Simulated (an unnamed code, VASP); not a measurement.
# CoCl2O2 in VASP and in the unnamed code

The input INCAR:

```
PREC = Accurate
ENCUT = 520
EDIFF = 1E-7
ISMEAR = -1
SIGMA = 0.05
LREAL = F
LASPH = T
NELM = 150
ALGO = Normal
ISIF = 2
LWAVE = F
LCHARG = T
ISPIN = 2
MAGMOM = 0.5 0 0 0 0
LORBIT = 11
NUPDOWN = 0.5
LMAXMIX = 4
GGA = PE
LELF = T
LVHAR = T
NBANDS = 30
```

The input KPOINTS:

```
regular mesh
0
Gamma
  4 4 7
```

File POSCAR:

```
CoCl2O2
1.0
    3.5808710000     -3.9269530000      0.0000000000
    3.5808710000      3.9269530000      0.0000000000
   -0.4203970000      0.0000000000      3.4576140000
Co Cl O
1 2 2
Direct
    0.0000000000      0.0000000000      0.0000000000
    0.7655230000      0.7655230000      0.4279410000
    0.2344770000      0.2344770000      0.5720590000
    0.7918370000      0.2081630000      0.0000000000
    0.2081630000      0.7918370000      0.0000000000
```

File input.yaml:

```yaml
crystal:
  lattice:
    - [3.580871, -3.926953, 0.0]
    - [3.580871, 3.926953, 0.0]
    - [-0.420397, 0.0, 3.457614]
  atoms:
    - { symbol: Co, position: [0.0, 0.0, 0.0], spin: 0.5 }
    - { symbol: Cl, position: [0.765523, 0.765523, 0.427941] }
    - { symbol: Cl, position: [0.234477, 0.234477, 0.572059] }
    - { symbol: O, position: [0.791837, 0.208163, 0.0] }
    - { symbol: O, position: [0.208163, 0.791837, 0.0] }
hamiltonian:
  xc: pbe
  pseudopotentials: { kind: paw }
magnetization:
  spin_polarized: true
  initial_magnetization: 0.5
  spin_locking: { lock_magnetization: hard }
kpoints:
  mp_grid: { grid: [4, 4, 7] }
scf:
  occupations: { method: fermi_dirac, width: 0.05 }
  lower_state_search: "off"
output:
  forces: true
  stress: true
  eigenvalues: true
```

Alike in both runs: task single point; functional PBE; k mesh 4 × 4 × 7; occupations fermi-dirac, width 0.05 eV; collinear spin; fixed moment 0.5 μB.

|  | VASP | unnamed code |
| --- | --- | --- |
| version | VASP 6.6.1 | unnamed code |
| potentials or method | VASP PAW PBE potentials, release 64 (Co, Cl, O) | unnamed-code PAW |
| plane-wave cutoff (eV) | 520 | 420 |
| valence electrons in the cell | 35 | 43 |

|  | VASP | unnamed code | unnamed code less VASP |
| --- | --- | --- | --- |
| pressure (GPa) | -1.6 | -1.5 | +0.14 |
| traceless stress, the component that is largest in VASP (GPa) | -0.70 | -1.04 | -0.338 |
| rms of the force components (eV/Å) | 0.229 | 0.245 | +0.0163 |
| net moment per atom (μB) | 0.10 | 0.10 | 0.000 |
| size of the moment on the site where the two differ most (μB) | 0.51 | 0.46 | -0.046 |

Site moments also hang on the region over which each program counts them. Atom by atom the forces differ by 0.025 eV/Å (rms over components). VASP's potentials hold 35 valence electrons a cell and the unnamed code's 43, so a difference there can come from the potentials and not from the codes.

Cost of the runs:

- unnamed code: 11 s of wall time on 2 threads of an Arm Neoverse V2, started by `dft run input.yaml --threads 2 --pin off --max-ram 5632MiB --backend cpu --events-out ev --progress --plain --runs-dir out`.

Each time is that of a single run on a host shared with other jobs, which can slow it. A run may also have computed things that aren't shown. The unnamed code was a development build. These times show the scale of the cost.
